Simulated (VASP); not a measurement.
# CSO in VASP: relaxation of the atoms with r2SCAN+D3(BJ)

Aim: the relaxation of the atoms of CSO with r2SCAN+D3(BJ).

Program: VASP 6.6.1. These are calculated values, not measurements. Logs are shortened: lines on timing, memory, paths and dates and some standing lists are left out, and cuts for length are marked.

## 1. The cell of the first run

The cell holds a disordered packing, 36 atoms: a = 10.309 Å, b = 10.309 Å, c = 10.309 Å, α = 90.00°, β = 90.00°, γ = 90.00°.

## 2. Relaxation of the atoms, r2SCAN+D3(BJ)

POSCAR reads:

```
CSO
1.0
   10.3090190000      0.0000000000      0.0000000000
    0.0000000000     10.3090190000      0.0000000000
    0.0000000000      0.0000000000     10.3090190000
O C S
12 12 12
Direct
    0.3967677000      0.1041140000      0.7677261000
    0.9663683000     -0.0631433000      1.0500507000
    0.9812321000      0.5304765000      0.4102845000
    0.0184050000      0.2338105000      0.1948899000
    0.6884075000      0.8789191000      0.4727886000
    0.5221672000      0.6599613000      0.1227136000
    0.3006576000      0.4009964000      0.5417862000
    0.6805085000      0.4207423000      0.7122022000
    0.2399706000      0.4901200000      0.2910330000
    0.7270720000      0.1889195000     -0.0488112000
    0.2534960000      0.8505721000      0.4185759000
    0.0342376000      0.8311818000      0.8127459000
    0.4030753000      0.1405796000      0.8759134000
    0.9766833000      0.0131989000      0.9655551000
    0.9518811000      0.4343226000      0.4647544000
    0.1153705000      0.1823988000      0.2269611000
    0.6851921000      0.8265286000      0.5743707000
    0.5738392000      0.7608972000      0.1374096000
    0.2218076000      0.4517472000      0.6072160000
    0.5806675000      0.4372193000      0.7654405000
    0.2026204000      0.5902852000      0.2504632000
    0.7267416000      0.2349370000      0.0558612000
    0.1515179000      0.8204460000      0.4606105000
    0.1414937000      0.8255414000      0.7735242000
    0.4114512000      0.1890034000      1.0195785000
    0.9903809000      0.1145759000      0.8533510000
    0.9129050000      0.3066370000      0.5370866000
    0.2441338000      0.1141277000      0.2695494000
    0.6809222000      0.7569576000      0.7092646000
    0.6424560000      0.8949329000      0.1569249000
    0.1171004000      0.5191407000      0.6941022000
    0.4480858000      0.4590997000      0.8361372000
    0.1530219000      0.7232976000      0.1965893000
    0.7263028000      0.2960451000      0.1948587000
    0.0160981000      0.7804406000      0.5164294000
    0.2839223000      0.8180514000      0.7214406000
```

INCAR.step1 reads:

```
SYSTEM = CSO
PREC = Accurate
ENCUT = 520
ISMEAR = -1
SIGMA = 0.02
LREAL = Auto
LASPH = .TRUE.
NELM = 100
GGA = PE
ALGO = Normal
EDIFF = 1E-4
LWAVE = .TRUE.
LCHARG = .FALSE.
LUSENCCL = .FALSE.
```

INCAR.step2 reads:

```
SYSTEM = CSO
PREC = Accurate
ENCUT = 520
EDIFF = 1E-7
ISMEAR = -1
SIGMA = 0.02
LREAL = Auto
LASPH = .TRUE.
NELM = 100
ALGO = Normal
ISIF = 2
LWAVE = .FALSE.
LCHARG = .FALSE.
METAGGA = R2SCAN
LMIXTAU = .TRUE.
IVDW = 12
VDW_S6 = 1.0
VDW_S8 = 0.78981345
VDW_A1 = 0.49484001
VDW_A2 = 5.73083694
IBRION = 2
NSW = 35
EDIFFG = -0.3
ISTART = 1
LUSENCCL = .FALSE.
```

KPOINTS reads:

```
regular mesh
0
G
  1 1 1
  0 0 0
```

Potentials or basis: VASP PAW PBE potentials, release 64 (O, C, S).

Run with:

```bash
$ cat potpaw_PBE.64/O/POTCAR potpaw_PBE.64/C/POTCAR potpaw_PBE.64/S/POTCAR > POTCAR
$ cp INCAR.step1 INCAR
$ mpirun -np 1 vasp_gam > vasp.out
$ cp INCAR.step2 INCAR
$ mpirun -np 1 vasp_gam > vasp.out
```

OUTCAR:

```text
SYSTEM = CSO
   PREC = Accurate
   ENCUT = 520
   EDIFF = 1E-7
   ISMEAR = -1
   LREAL = Auto
   LASPH = .TRUE.
   NELM = 100
   ISIF = 2
   METAGGA = R2SCAN
   IVDW = 12
   IBRION = 2
   NSW = 35
   EDIFFG = -0.3
   ISTART = 1
 IVDW          = 12

 ion  position               nearest neighbor table
   1  0.397  0.104  0.768-  13 1.18
   2  0.966  0.937  0.050-  14 1.18
   3  0.981  0.530  0.410-  15 1.18
   4  0.018  0.234  0.195-  16 1.18
   5  0.688  0.879  0.473-  17 1.18
   6  0.522  0.660  0.123-  18 1.18
   7  0.301  0.401  0.542-  19 1.18
   8  0.681  0.421  0.712-  20 1.18
   9  0.240  0.490  0.291-  21 1.18
  10  0.727  0.189  0.951-  22 1.18
  11  0.253  0.851  0.419-  23 1.18
  12  0.034  0.831  0.813-  24 1.18
  13  0.403  0.141  0.876-   1 1.18  25 1.57
  14  0.977  0.013  0.966-   2 1.18  26 1.57
  15  0.952  0.434  0.465-   3 1.18  27 1.57
  16  0.115  0.182  0.227-   4 1.18  28 1.57
  17  0.685  0.827  0.574-   5 1.18  29 1.57
[... 5 lines left out ...]
  23  0.152  0.820  0.461-  11 1.18  35 1.57
  24  0.141  0.826  0.774-  12 1.18  36 1.57
  25  0.411  0.189  0.020-  13 1.57
  26  0.990  0.115  0.853-  14 1.57
  27  0.913  0.307  0.537-  15 1.57
  28  0.244  0.114  0.270-  16 1.57
  29  0.681  0.757  0.709-  17 1.57
  30  0.642  0.895  0.157-  18 1.57
  31  0.117  0.519  0.694-  19 1.57
  32  0.448  0.459  0.836-  20 1.57
  33  0.153  0.723  0.197-  21 1.57
  34  0.726  0.296  0.195-  22 1.57
  35  0.016  0.780  0.516-  23 1.57
  36  0.284  0.818  0.721-  24 1.57

  LATTYP: Found a simple cubic cell.
 ALAT       =    10.3090190000

  Lattice vectors:

 A1 = (  10.3090190000,   0.0000000000,   0.0000000000)
 A2 = (   0.0000000000,  10.3090190000,   0.0000000000)
 A3 = (   0.0000000000,   0.0000000000,  10.3090190000)

Analysis of symmetry for initial positions (statically):
=====================================================================
 Subroutine PRICEL returns:
 Original cell was already a primitive cell.

 Routine SETGRP: Setting up the symmetry group for a
 simple cubic supercell.

 Subroutine GETGRP returns: Found  1 space group operations
 (whereof  1 operations were pure point group operations)
 out of a pool of 48 trial point group operations.

The static configuration has the point symmetry C_1 .

Analysis of symmetry for dynamics (positions and initial velocities):
=====================================================================
 Subroutine PRICEL returns:
 Original cell was already a primitive cell.

 Routine SETGRP: Setting up the symmetry group for a
 simple cubic supercell.

 Subroutine GETGRP returns: Found  1 space group operations
 (whereof  1 operations were pure point group operations)
 out of a pool of 48 trial point group operations.

The dynamic configuration has the point symmetry C_1 .

 Subroutine INISYM returns: Found  1 space group operations
 (whereof  1 operations are pure point group operations),
 and found     1 'primitive' translations

----------------------------------------------------------------------------------------

                                     Primitive cell

  volume of cell :    1095.6000

  direct lattice vectors                    reciprocal lattice vectors
    10.309019000  0.000000000  0.000000000     0.097002440  0.000000000  0.000000000
     0.000000000 10.309019000  0.000000000     0.000000000  0.097002440  0.000000000
     0.000000000  0.000000000 10.309019000     0.000000000  0.000000000  0.097002440

  length of vectors
    10.309019000 10.309019000 10.309019000     0.097002440  0.097002440  0.097002440

  position of ions in fractional coordinates (direct lattice)
     0.396767700  0.104114000  0.767726100
     0.966368300  0.936856700  0.050050700
     0.981232100  0.530476500  0.410284500
     0.018405000  0.233810500  0.194889900
     0.688407500  0.878919100  0.472788600
     0.522167200  0.659961300  0.122713600
[... 28 lines left out ...]
     0.016098100  0.780440600  0.516429400
     0.283922300  0.818051400  0.721440600

  ion indices of the primitive-cell ions
   primitive index   ion index
                 1           1
                 2           2
                 3           3
                 4           4
                 5           5
                 6           6
[... 28 lines left out ...]
                35          35
                36          36

----------------------------------------------------------------------------------------

 KPOINTS: regular mesh

Automatic generation of k-mesh.
 Grid dimensions read from file:
 generate k-points for:    1    1    1

 Generating k-lattice:

  Cartesian coordinates                     Fractional coordinates (reciprocal lattice)
     0.097002440  0.000000000  0.000000000     1.000000000  0.000000000  0.000000000
     0.000000000  0.097002440  0.000000000     0.000000000  1.000000000  0.000000000
     0.000000000  0.000000000  0.097002440     0.000000000  0.000000000  1.000000000

  Length of vectors
     0.097002440  0.097002440  0.097002440

  Shift w.r.t. Gamma in fractional coordinates (k-lattice)
     0.000000000  0.000000000  0.000000000

 Subroutine IBZKPT returns following result:
 ===========================================

 Found      1 irreducible k-points:

 Following reciprocal coordinates:
            Coordinates               Weight
  0.000000  0.000000  0.000000      1.000000
   k-points           NKPTS =      1   k-points in BZ     NKDIM =      1   number of bands    NBANDS=    115
   number of dos      NEDOS =    301   number of ions     NIONS =     36
   total plane-waves  NPLWV = 512000
   dimension x,y,z NGX =    80 NGY =   80 NGZ =   80
   dimension x,y,z NGXF=   160 NGYF=  160 NGZF=  160
   ions per type =              12  12  12
   NGX,Y,Z   is equivalent  to a cutoff of  12.90, 12.90, 12.90 a.u.
   NGXF,Y,Z  is equivalent  to a cutoff of  25.80, 25.80, 25.80 a.u.
 SYSTEM =  CSO
   PREC   = accura    normal or accurate (medium, high low for compatibility)
   ISTART =      1    job   : 0-new  1-cont  2-samecut
   ICHARG =      0    charge: 1-file 2-atom 10-const
   ISPIN  =      1    spin polarized calculation?
   LNONCOLLINEAR =      F non collinear calculations
   LSORBIT =      F    spin-orbit coupling
   LASPH  =      T    aspherical Exc in radial PAW
   ENCUT  =  520.0 eV  38.22 Ry    6.18 a.u.  19.17 19.17 19.17*2*pi/ulx,y,z
   NELM   =    100;   NELMIN=  2; NELMDL=  0     # of ELM steps
   EDIFF  = 0.1E-06   stopping-criterion for ELM
   LREAL  =      T    real-space projection
   EDIFFG = -.3E+00   stopping-criterion for IOM
   NSW    =     35    number of steps for IOM
   IBRION =      2    ionic relax: 0-MD 1-quasi-New 2-CG
   NFREE  =      1    steps in history (QN), initial steepest desc. (CG)
   ISIF   =      2    stress and relaxation
   ISYM   =      2    0-nonsym 1-usesym 2-fastsym
   POTIM  = 0.5000    time-step for ionic-motion
   TEBEG  =    0.0;   TEEND  =   0.0 temperature during run
   PSTRESS=    0.0 pullay stress
   NELECT =     192.0000    total number of electrons
   NUPDOWN=      -1.0000    fix difference up-down
   EMIN   =  10.00;   EMAX   =-10.00  energy-range for DOS
   EFERMI =   0.00;   METHOD = LEGACY
   ISMEAR =    -1;   SIGMA  =   0.02  broadening in eV -4-tet -1-fermi 0-gaus
   EFERMI_NEDOS =   21; number of points for ismear=-14 and -15
   IALGO  =     38    algorithm
   IMIX   =      4    mixing-type and parameters
     AMIX     =   0.40;   BMIX     =  1.00
     AMIX_MAG =   1.60;   BMIX_MAG =  1.00
  volume/ion in A,a.u.               =      30.43       205.37
  Fermi-wavevector in a.u.,A,eV,Ry     =   0.916132  1.731238 11.419332  0.839297
  Thomas-Fermi vector in A             =   2.040952
   LORBIT       =      0    0 simple, 1 ext, 2 COOP (PROOUT), +10 PAW based schemes
   METAGGA = R2SCAN    functional components
   LHFCALC =     F    Hartree Fock is set to
   AEXX    =    0.0000 exact exchange contribution
   IVDW    =    12    specifies the selected vdW correction
   LEPSILON=     F    determine dielectric tensor
   LRPA    =     F    only Hartree local field effects (RPA)
 conjugate gradient relaxation of ions
 non-spin polarized calculation
  energy-cutoff  :      520.00
  volume of cell :     1095.60
 maximum number of plane-waves:     14712
 NGX is ok and might be reduce to    80
   NGX = 39   NGY = 39   NGZ = 39

--------------------------------------- Ionic step        1  -------------------------------------------

 number of electron     191.9999996 magnetization

 Free energy of the ion-electron system (eV)
  ---------------------------------------------------
  ext. energy  EPLUGINS =         0.00000000
  ---------------------------------------------------
  free energy    TOTEN  =      -303.19195343 eV

  energy without entropy =     -303.19195343  energy(sigma->0) =     -303.19195343

------------------------ aborting loop because EDIFF is reached ----------------------------------------

 Edisp (eV)   -1.33843

 E8    (eV) :    -0.3091
[... 207 lines left out ...]
  FREE ENERGIE OF THE ION-ELECTRON SYSTEM (eV)
  ---------------------------------------------------
  free  energy   TOTEN  =      -304.6944192669 eV

  energy  without entropy=     -304.6944192669  energy(sigma->0) =     -304.69441927

[... ionic steps 4 to 32 ...]

--------------------------------------- Ionic step       33  -------------------------------------------

 number of electron     192.0000008 magnetization

------------------------ aborting loop because EDIFF is reached ----------------------------------------
[... 143 lines left out ...]
--------------------------------------- Ionic step       35  -------------------------------------------

 number of electron     192.0000008 magnetization

 Free energy of the ion-electron system (eV)
  ---------------------------------------------------
  ext. energy  EPLUGINS =         0.00000000
  ---------------------------------------------------
  free energy    TOTEN  =      -304.47518200 eV

  energy without entropy =     -304.47518200  energy(sigma->0) =     -304.47518200

 E-fermi :  -3.0460     XC(G=0):  -6.0074

 val. band max:       -3.5402286663   @ k =   0.0000   0.0000   0.0000
 cond. band min:       1.6276357413   @ k =   0.0000   0.0000   0.0000
 fundamental gap:      5.1678644076
 Fermi energy:        -3.0460257706

 k-point     1 :       0.0000    0.0000    0.0000
  band No.  band energies     occupation
      1     -26.3904      2.00000
      2     -26.3380      2.00000
      3     -26.2975      2.00000
      4     -26.2916      2.00000
      5     -26.2781      2.00000
      6     -26.2730      2.00000
[... 100 lines left out ...]
    107       1.9826      0.00000
    108       2.0325      0.00000
 [bands above 108 left out]

------------------------ aborting loop because EDIFF is reached ----------------------------------------

 Edisp (eV)   -1.34030

 E8    (eV) :    -0.3106
[... 59 lines left out ...]
  FREE ENERGIE OF THE ION-ELECTRON SYSTEM (eV)
  ---------------------------------------------------
  free  energy   TOTEN  =      -305.8154835858 eV

  energy  without entropy=     -305.8154835858  energy(sigma->0) =     -305.81548359

 reached required accuracy - stopping structural energy minimisation
```

Run time: 62 min. Hardware: 1 × NVIDIA H100 80GB with 1 thread of AMD EPYC 7R13 (Zen 3), shared host; peak memory 1.9 GiB.

Results:

| Quantity | Value |
| --- | --- |
| Free energy | -305.8155 eV |
| Energy gained by relaxing | 35.7 meV/atom |
| Ionic steps | 35 |
| Pressure after relaxing | 0.2 GPa |
| Largest force after relaxing | 0.241 eV/Å |
| Band gap on the k mesh | 5.17 eV |
| Dispersion energy per atom | -0.037 eV |

Forces on the atoms (eV/Å):
```
O    0.078  0.122 -0.128
O    0.003  0.022  0.033
O   -0.023  0.051 -0.057
O   -0.092  0.113 -0.094
O   -0.017  0.029  0.004
O   -0.063 -0.095  0.011
O    0.003 -0.023  0.084
O    0.126 -0.043 -0.070
O    0.023 -0.079 -0.065
O   -0.018 -0.021 -0.110
O    0.180 -0.087 -0.057
O   -0.175 -0.073  0.121
C    0.032  0.030 -0.057
C    0.024  0.071 -0.096
C    0.006 -0.015 -0.015
C   -0.016  0.089  0.002
C   -0.038  0.013  0.025
C   -0.013  0.048 -0.007
C    0.022 -0.073 -0.090
C    0.003 -0.023  0.007
C    0.051  0.027  0.052
C    0.020  0.052  0.038
C    0.052 -0.028 -0.071
C   -0.067  0.044  0.156
S   -0.156 -0.044  0.116
S    0.124 -0.041 -0.031
S    0.002 -0.174 -0.011
S    0.102 -0.087  0.186
S    0.008  0.030  0.052
S    0.030  0.046 -0.037
S   -0.131 -0.096  0.001
S   -0.004  0.116  0.155
S   -0.068  0.067 -0.125
S   -0.095  0.033  0.083
S   -0.142  0.063 -0.042
S    0.230 -0.062  0.037
```

Stress tensor (GPa, compression positive):
```
 0.30  0.02 -0.06
 0.02  0.10 -0.05
-0.06 -0.05  0.24
```

The path:
```csv
step,energy change (eV),largest force (eV/Å),pressure (GPa)
1,0.0000,1.4345,-0.90
2,2.2088,10.9208,6.16
3,-0.1640,1.3044,0.49
4,0.8293,6.0179,2.91
5,-0.2442,0.8215,0.94
6,-0.3703,0.6582,0.72
7,-0.6155,1.4743,0.04
8,-0.4983,4.1196,-1.40
9,-0.6690,2.2266,-0.45
10,-0.6926,2.1069,-0.45
11,-0.7537,1.7744,-0.44
12,-0.8321,1.1993,-0.41
13,-0.8165,2.2712,-0.34
14,-0.8533,1.1447,-0.39
15,-0.8789,1.0628,-0.31
16,-0.9425,1.1543,-0.10
17,-1.0112,2.0020,0.32
18,-1.0180,2.4087,0.50
19,-1.0594,1.3173,0.53
20,-1.0866,1.1526,0.61
21,-1.1120,1.1041,0.54
22,-1.1659,0.9506,0.34
23,-1.1740,1.9744,-0.06
24,-1.1871,1.4101,0.12
25,-1.2090,1.0923,0.02
26,-1.2400,0.7499,-0.30
27,-1.2402,0.7908,-0.32
28,-1.2484,0.6692,-0.29
29,-1.2633,0.4560,-0.17
30,-1.2483,1.3953,0.08
31,-1.2651,0.6515,-0.11
32,-1.2746,0.4490,0.00
33,-1.2818,0.3548,0.20
34,-1.2819,0.3443,0.22
35,-1.2851,0.2405,0.22
```

Final structure:
```
O C S
1.0
    10.30902    0.00000    0.00000
     0.00000   10.30902    0.00000
     0.00000    0.00000   10.30902
O C S
12 12 12
Direct
  0.40383 0.11197 0.76205
  0.96104 0.95491 0.05367
  0.96450 0.50898 0.39394
  0.02884 0.23941 0.18881
  0.68654 0.88101 0.47690
  0.52097 0.66059 0.12417
  0.29936 0.39924 0.54502
  0.67882 0.41622 0.71260
  0.24286 0.49773 0.28691
  0.71772 0.19515 0.95416
  0.26000 0.85505 0.44730
  0.04724 0.79336 0.80772
  0.40412 0.13935 0.87187
  0.98134 0.02890 0.97033
  0.93858 0.41355 0.44905
  0.11647 0.18363 0.23379
  0.68383 0.82934 0.57757
  0.57207 0.76100 0.13567
  0.22845 0.44518 0.62008
  0.58274 0.44326 0.76574
  0.20165 0.58188 0.22351
  0.71572 0.23999 0.05813
  0.14918 0.84038 0.46502
  0.15739 0.80946 0.78699
  0.40365 0.17538 0.01754
  0.00839 0.12794 0.86041
  0.90388 0.28744 0.52267
  0.23222 0.10945 0.29323
  0.68171 0.76062 0.71130
  0.64026 0.89392 0.15090
  0.13355 0.50637 0.71976
  0.45546 0.48005 0.83630
  0.14650 0.69529 0.14173
  0.71270 0.29867 0.19617
  0.00230 0.82062 0.48725
  0.30307 0.83179 0.76113
```

Caveat: the k points lie up to 0.61 Å⁻¹ apart; the PAW data sets were made with another functional, which shifts forces and pressure a little; the relaxation stopped at a loose force limit of 0.3 eV/Å, so its end isn't a converged minimum.
